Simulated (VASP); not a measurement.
Input of a VASP 6.6.1 run:

The input INCAR:

```
PREC = Accurate ; ENCUT = 700
EDIFF = 1E-6 ; ISMEAR = -1
SIGMA = 0.05 ; LREAL = False
LASPH = True ; NELM = 200
ALGO = Normal ; ISIF = 2
LWAVE = False ; LCHARG = True
ISPIN = 2 ; MAGMOM = 3 3
LORBIT = 11 ; NUPDOWN = 6.0
LMAXMIX = 4 ; GGA = PS
LELF = True ; LVHAR = True
NBANDS = 25 ; GGA_COMPAT = False
```

The input KPOINTS:

```
Automatic mesh
0
Gamma
  11 11 6
```

The input POSCAR:

```
Cr
1.0
    1.1470505050     -2.4670251200      0.0000000000
    1.1470505050      2.4670251200      0.0000000000
    0.0000000000      0.0000000000      4.0643107400
Cr
2
Direct
    0.8705325800      0.1294674200      0.7500000000
    0.1294674200      0.8705325800      0.2500000000
```

Potentials or basis: VASP PAW PBE potentials, release 64 (Cr_sv).

Launch:

```sh
$ cat potpaw_PBE.64/Cr_sv/POTCAR > POTCAR
$ mpirun -np 1 vasp_std > vasp.out
```

**Question.** What does it give for the largest force?

**Answer.** 0.671 eV/Å.

**Question.** Estimate the pressure.

**Answer.** 53.3 GPa.

Forces in eV/Å, atoms in the order of the input:
```
Cr   0.000  0.671  0.000
Cr   0.000 -0.671  0.000
```

Caveat: the stress differs along the axes, from 28 to 84 GPa; the PAW data sets were made with another functional, which shifts forces and pressure a little; the total moment is fixed, so each spin has its own Fermi level and the state may be an excited one.

The PBEsol single point behind this (2 atoms in its input) took 3.4 min on one MPI rank of AMD EPYC 7R13 (Zen 3). The host was shared, so the time is rough.
